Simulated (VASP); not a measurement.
Input of a VASP 6.6.1 run:

The input POSCAR:

```
Na
1.0
    0.0000000000      2.6615832179      2.6615832179
    2.6615832179      0.0000000000      2.6615832179
    2.6615832179      2.6615832179      0.0000000000
Na
1
Direct
    0.0000000000      0.0000000000      0.0000000000
```

The input INCAR.step1:

```
SYSTEM = Na
PREC = Accurate
ENCUT = 520
ISMEAR = -1
SIGMA = 0.1
LREAL = .FALSE.
LASPH = .TRUE.
NELM = 60
NBANDS = 10
GGA = PE
ALGO = Normal
EDIFF = 1E-4
LWAVE = .TRUE.
LCHARG = .FALSE.
```

Contents of INCAR.step2:

```
SYSTEM = Na
PREC = Accurate
ENCUT = 520
EDIFF = 1E-7
ISMEAR = -1
SIGMA = 0.1
LREAL = .FALSE.
LASPH = .TRUE.
NELM = 60
ALGO = Normal
ISIF = 2
LWAVE = .FALSE.
LCHARG = .TRUE.
METAGGA = R2SCAN
LMIXTAU = .TRUE.
LELF = .TRUE.
LVHAR = .TRUE.
NBANDS = 10
ISTART = 1
```

Contents of KPOINTS:

```
Automatic mesh
0
G
  10 10 10
  0 0 0
```

Potentials or basis: VASP PAW PBE potentials, release 64 (Na_pv).

Run with:

```console
$ cat potpaw_PBE.64/Na_pv/POTCAR > POTCAR
$ cp INCAR.step1 INCAR
$ mpirun -np 1 vasp_std > vasp.out
$ cp INCAR.step2 INCAR
$ mpirun -np 1 vasp_std > vasp.out
```

(1) Predict the band gap on the k mesh.

(2) What does it give for the pressure?

## Answers

(1) zero (an odd number of electrons rules out a gap without spin polarisation).

(2) 0.0 GPa.

Caveat: the PAW data sets were made with another functional, which shifts forces and pressure a little.

Run time: the r2SCAN single point behind this took 27 s of wall time on one MPI rank of Intel Xeon 8481C. The host was shared with other jobs.
